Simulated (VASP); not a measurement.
# Mo5Rh (P4/nmm) in VASP: relaxation of cell and atoms with PBE

Aim: the relaxation of cell and atoms of Mo5Rh with PBE.

Everything below comes from runs of VASP 6.6.1. Logs are shortened: lines on timing, memory, paths and dates and some standing lists are left out, and cuts for length are marked.

## Step 1: The cell of the first run

The structure is tetragonal, space group P4/nmm (No. 129). Conventional cell: a = 3.181 Å, b = 3.181 Å, c = 18.508 Å, α = 90.00°, β = 90.00°, γ = 90.00°. Within 3.4 Å of Mo (site symmetry 4mm) lie 5 Rh at 2.60 to 2.97 Å and 9 Mo at 2.77 to 3.18 Å. Within 3.6 Å of Mo (site symmetry 4mm) lie 13 Mo at 2.72 to 3.18 Å and 1 Rh at 2.92 Å. Mo (site symmetry 4mm) has 14 Mo at 2.72 to 3.18 Å within 3.6 Å. Mo (site symmetry 4mm) has 14 Mo at 2.72 to 3.18 Å within 3.6 Å. Mo (site symmetry 4mm) has 14 Mo at 2.72 to 3.18 Å within 3.6 Å. Rh (site symmetry 4mm) has 6 Mo at 2.60 to 2.97 Å and 8 Rh at 2.80 to 3.18 Å within 3.4 Å.

## Step 2: Relaxation of cell and atoms, PBE

INCAR

```
SYSTEM = Mo5Rh
  PREC = Accurate
  ENCUT = 500
  EDIFF = 1E-7
  ISMEAR = 0
  SIGMA = 0.1
  LREAL = .FALSE.
  LASPH = .TRUE.
  NELM = 120
  ALGO = Normal
  ISIF = 3
  LWAVE = .FALSE.
  LCHARG = .FALSE.
  GGA = PE
  IBRION = 2
  NSW = 100
  EDIFFG = -0.01
  GGA_COMPAT = .FALSE.
  NELMIN = 4
  KPAR = 4
```

KPOINTS

```
regular mesh
0
G
  10 10 2
  0 0 0
```

POSCAR

```
Mo5Rh
1.0
    3.1808497622      0.0000000000      0.0000000000
    0.0000000000      3.1808497622      0.0000000000
    0.0000000000      0.0000000000     18.5075003399
Mo Rh
10 2
Direct
    0.0000000000      0.5000000000      0.1152855226
    0.5000000000      0.0000000000      0.2027726652
    0.5000000000      0.0000000000      0.8847144774
    0.0000000000      0.5000000000      0.7972273348
    0.5000000000      0.0000000000      0.7149325397
    0.0000000000      0.5000000000      0.6262869116
    0.5000000000      0.0000000000      0.5439736547
    0.0000000000      0.5000000000      0.2850674603
    0.5000000000      0.0000000000      0.3737130884
    0.0000000000      0.5000000000      0.4560263453
    0.5000000000      0.0000000000      0.0451538479
    0.0000000000      0.5000000000      0.9548461521
```

Potentials or basis: VASP PAW PBE potentials, release 64 (Mo_sv, Rh_pv).

Command:

```sh
> cat potpaw_PBE.64/Mo_sv/POTCAR potpaw_PBE.64/Rh_pv/POTCAR > POTCAR
> mpirun -np 4 vasp_std > vasp.out
```

OUTCAR:

```text
SYSTEM = Mo5Rh
   PREC = Accurate
   ENCUT = 500
   EDIFF = 1E-7
   ISMEAR = 0
   LREAL = .FALSE.
   LASPH = .TRUE.
   NELM = 120
   ISIF = 3
   GGA = PE
   IBRION = 2
   NSW = 100
   EDIFFG = -0.01
   NELMIN = 4

 ion  position               nearest neighbor table
   1  0.000  0.500  0.115-  11 2.60  11 2.60  11 2.60  11 2.60   2 2.77   2 2.77   2 2.77   2 2.77
                            12 2.97   8 3.14
   2  0.500  0.000  0.203-   8 2.72   8 2.72   8 2.72   8 2.72   1 2.77   1 2.77   1 2.77   1 2.77
                            11 2.92   9 3.16
   3  0.500  0.000  0.885-  12 2.60  12 2.60  12 2.60  12 2.60   4 2.77   4 2.77   4 2.77   4 2.77
                            11 2.97   5 3.14
   4  0.000  0.500  0.797-   5 2.72   5 2.72   5 2.72   5 2.72   3 2.77   3 2.77   3 2.77   3 2.77
                            12 2.92   6 3.16
   5  0.500  0.000  0.715-   4 2.72   4 2.72   4 2.72   4 2.72   6 2.78   6 2.78   6 2.78   6 2.78
                             3 3.14   7 3.16
   6  0.000  0.500  0.626-   7 2.72   7 2.72   7 2.72   7 2.72   5 2.78   5 2.78   5 2.78   5 2.78
                            10 3.15   4 3.16
   7  0.500  0.000  0.544-   6 2.72   6 2.72   6 2.72   6 2.72  10 2.78  10 2.78  10 2.78  10 2.78
                             9 3.15   5 3.16
   8  0.000  0.500  0.285-   2 2.72   2 2.72   2 2.72   2 2.72   9 2.78   9 2.78   9 2.78   9 2.78
                             1 3.14  10 3.16
   9  0.500  0.000  0.374-  10 2.72  10 2.72  10 2.72  10 2.72   8 2.78   8 2.78   8 2.78   8 2.78
                             7 3.15   2 3.16
  10  0.000  0.500  0.456-   9 2.72   9 2.72   9 2.72   9 2.72   7 2.78   7 2.78   7 2.78   7 2.78
                             6 3.15   8 3.16
  11  0.500  0.000  0.045-   1 2.60   1 2.60   1 2.60   1 2.60  12 2.80  12 2.80  12 2.80  12 2.80
                             2 2.92   3 2.97
  12  0.000  0.500  0.955-   3 2.60   3 2.60   3 2.60   3 2.60  11 2.80  11 2.80  11 2.80  11 2.80
                             4 2.92   1 2.97

  LATTYP: Found a simple tetragonal cell.
 ALAT       =     3.1808497622
 C/A-ratio  =     5.8184138590

  Lattice vectors:

 A1 = (   3.1808497622,   0.0000000000,   0.0000000000)
 A2 = (   0.0000000000,   3.1808497622,   0.0000000000)
 A3 = (   0.0000000000,   0.0000000000,  18.5075003399)

Analysis of symmetry for initial positions (statically):
=====================================================================
 Subroutine PRICEL returns:
 Original cell was already a primitive cell.

 Routine SETGRP: Setting up the symmetry group for a
 simple tetragonal supercell.

 Subroutine GETGRP returns: Found 16 space group operations
 (whereof  8 operations were pure point group operations)
 out of a pool of 16 trial point group operations.

The static configuration has the point symmetry D_2d.
 The point group associated with its full space group is D_4h.

Analysis of symmetry for dynamics (positions and initial velocities):
=====================================================================
 Subroutine PRICEL returns:
[... 150 lines left out ...]
     AMIX_MAG =   1.60;   BMIX_MAG =  1.00
  volume/ion in A,a.u.               =      15.60       105.31
  Fermi-wavevector in a.u.,A,eV,Ry     =   1.585184  2.995564 34.188848  2.512809
  Thomas-Fermi vector in A             =   2.684688
   LORBIT       =      0    0 simple, 1 ext, 2 COOP (PROOUT), +10 PAW based schemes
   GGA     = PE    functional components
   LHFCALC =     F    Hartree Fock is set to
   AEXX    =    0.0000 exact exchange contribution
   IVDW    =     0    specifies the selected vdW correction
   LEPSILON=     F    determine dielectric tensor
   LRPA    =     F    only Hartree local field effects (RPA)
 conjugate gradient relaxation of ions
 non-spin polarized calculation
 Gauss-broadening in eV      SIGMA  =   0.10
  energy-cutoff  :      500.00
  volume of cell :      187.26
 maximum number of plane-waves:      4824
 NGX is ok and might be reduce to    24

--------------------------------------- Ionic step        1  -------------------------------------------

 number of electron     170.0000015 magnetization

 Free energy of the ion-electron system (eV)
  ---------------------------------------------------
  ext. energy  EPLUGINS =         0.00000000
  ---------------------------------------------------
  free energy    TOTEN  =      -123.83904554 eV

  energy without entropy =     -123.80434514  energy(sigma->0) =     -123.82169534

------------------------ aborting loop because EDIFF is reached ----------------------------------------

  FORCE on cell =-STRESS in cart. coord.  units (eV):
  Direction    XX          YY          ZZ          XY          YZ          ZX
  --------------------------------------------------------------------------------------
  -------------------------------------------------------------------------------------
  Total        0.5201804      0.5201804     -0.7880323      0.0000000      0.0000000      0.0000000
  in kB        4.4507221      4.4507221     -6.7424935      0.0000000      0.0000000      0.0000000
  external PRESSURE =       0.7196502 kB  Pullay stress =       0.0000000 kB
[... 309 lines left out ...]
--------------------------------------- Ionic step        8  -------------------------------------------

 number of electron     170.0000015 magnetization

 Free energy of the ion-electron system (eV)
  ---------------------------------------------------
  ext. energy  EPLUGINS =         0.00000000
  ---------------------------------------------------
  free energy    TOTEN  =      -123.84597913 eV

  energy without entropy =     -123.81249376  energy(sigma->0) =     -123.82923644

 E-fermi :  12.2132     XC(G=0): -13.3710

 val. band max:       12.2117514063   @ k =   0.4000   0.1000   0.0000
 cond. band min:      12.2307031297   @ k =   0.2000   0.1000   0.5000
 fundamental gap:      0.0189517234
 Fermi energy:        12.2131829166

 k-point     1 :       0.0000    0.0000    0.0000
  band No.  band energies     occupation
      1     -49.1591      2.00000
      2     -49.1589      2.00000
      3     -49.0558      2.00000
      4     -49.0042      2.00000
      5     -48.9481      2.00000
      6     -48.8735      2.00000
[... 2389 lines left out ...]
     96      13.3613      0.00000
     97      13.3633      0.00000

 [... further k-points ...]

 [bands above 97 left out]

------------------------ aborting loop because EDIFF is reached ----------------------------------------

  FORCE on cell =-STRESS in cart. coord.  units (eV):
  Direction    XX          YY          ZZ          XY          YZ          ZX
  --------------------------------------------------------------------------------------
  -------------------------------------------------------------------------------------
  Total        0.0314802      0.0314802     -0.0309891      0.0000000      0.0000000      0.0000000
  in kB        0.2692986      0.2692986     -0.2650976      0.0000000      0.0000000      0.0000000
  external PRESSURE =       0.0911665 kB  Pullay stress =       0.0000000 kB
[... 27 lines left out ...]
  FREE ENERGIE OF THE ION-ELECTRON SYSTEM (eV)
  ---------------------------------------------------
  free  energy   TOTEN  =      -123.8459791265 eV

  energy  without entropy=     -123.8124937589  energy(sigma->0) =     -123.82923644

 reached required accuracy - stopping structural energy minimisation
```

CONTCAR:

```text
Mo5Rh
   1.00000000000000
     3.1855936803790583    0.0000000000000000    0.0000000000000000
     0.0000000000000000    3.1855936803790583   -0.0000000000000000
    -0.0000000000000000   -0.0000000000000000   18.4558123188082739
  Mo              Rh
    10     2
Direct
     0.0000000000000000    0.5000000000000000    0.1151676515436747
     0.5000000000000000    1.0000000000000000    0.2021966605811105
     0.5000000000000000    0.0000000000000000    0.8848323484563253
     0.0000000000000000    0.5000000000000000    0.7978033394188894
     0.5000000000000000    0.0000000000000000    0.7144963677256956
     0.0000000000000000    0.5000000000000000    0.6266779930732884
     0.5000000000000000    0.0000000000000000    0.5435006739556179
     0.0000000000000000    0.5000000000000000    0.2855036322743046
     0.5000000000000000    0.0000000000000000    0.3733220069267117
     0.0000000000000000    0.5000000000000000    0.4564993260443823
     0.5000000000000000    0.0000000000000000    0.0453000015364117
     0.0000000000000000    0.5000000000000000    0.9546999984635954

  0.00000000E+00  0.00000000E+00  0.00000000E+00
  0.00000000E+00  0.00000000E+00  0.00000000E+00
  0.00000000E+00  0.00000000E+00  0.00000000E+00
  0.00000000E+00  0.00000000E+00  0.00000000E+00
  0.00000000E+00  0.00000000E+00  0.00000000E+00
  0.00000000E+00  0.00000000E+00  0.00000000E+00
  0.00000000E+00  0.00000000E+00  0.00000000E+00
  0.00000000E+00  0.00000000E+00  0.00000000E+00
  0.00000000E+00  0.00000000E+00  0.00000000E+00
  0.00000000E+00  0.00000000E+00  0.00000000E+00
  0.00000000E+00  0.00000000E+00  0.00000000E+00
  0.00000000E+00  0.00000000E+00  0.00000000E+00
```

Wall time 37 min (4 MPI ranks of Oxide Virtual Turin-like, shared host); peak memory 0.63 GiB.

What came out:

```yaml
Free_energy: -123.8460 eV
Relaxed_volume: 15.61 Å³/atom
Relaxed_cell: a = 3.186 Å, b = 3.186 Å, c = 18.456 Å, α = 90.00°, β = 90.00°, γ = 90.00°
Space_group_after_relaxing_to_0.1_Å: P4/nmm (No. 129)
Energy_gained_by_relaxing: 0.6 meV/atom
Ionic_steps: 8
Pressure_after_relaxing: 0.0 GPa
Largest_force_after_relaxing: 0.009 eV/Å
Band_gap_on_the_k_mesh: zero (bands 85 and 86 overlap by 1.96 eV)
```

Forces on the atoms (eV/Å):
```
Mo   0.000  0.000 -0.007
Mo   0.000  0.000 -0.006
Mo   0.000  0.000  0.007
Mo   0.000  0.000  0.006
Mo   0.000  0.000  0.009
Mo   0.000  0.000  0.001
Mo   0.000  0.000  0.006
Mo   0.000  0.000 -0.009
Mo   0.000  0.000 -0.001
Mo   0.000  0.000 -0.006
Rh   0.000  0.000 -0.009
Rh   0.000  0.000  0.009
```

The path:
```tsv
step	energy change (eV)	largest force (eV/Å)	pressure (GPa)	volume (Å³)
1	0.0000	0.1643	0.07	187.26
2	-0.0064	0.0435	-0.19	187.44
3	-0.0064	0.0430	-0.19	187.44
4	-0.0064	0.0335	0.47	186.97
5	-0.0067	0.0245	0.12	187.21
6	-0.0069	0.0131	-0.08	187.35
7	-0.0069	0.0115	-0.02	187.32
8	-0.0069	0.0088	0.01	187.29
```

Final structure:
```
Mo Rh
1.0
     3.18559    0.00000    0.00000
     0.00000    3.18559    0.00000
     0.00000    0.00000   18.45581
Mo Rh
10 2
Direct
  0.00000 0.50000 0.11517
  0.50000 0.00000 0.20220
  0.50000 0.00000 0.88483
  0.00000 0.50000 0.79780
  0.50000 0.00000 0.71450
  0.00000 0.50000 0.62668
  0.50000 0.00000 0.54350
  0.00000 0.50000 0.28550
  0.50000 0.00000 0.37332
  0.00000 0.50000 0.45650
  0.50000 0.00000 0.04530
  0.00000 0.50000 0.95470
```
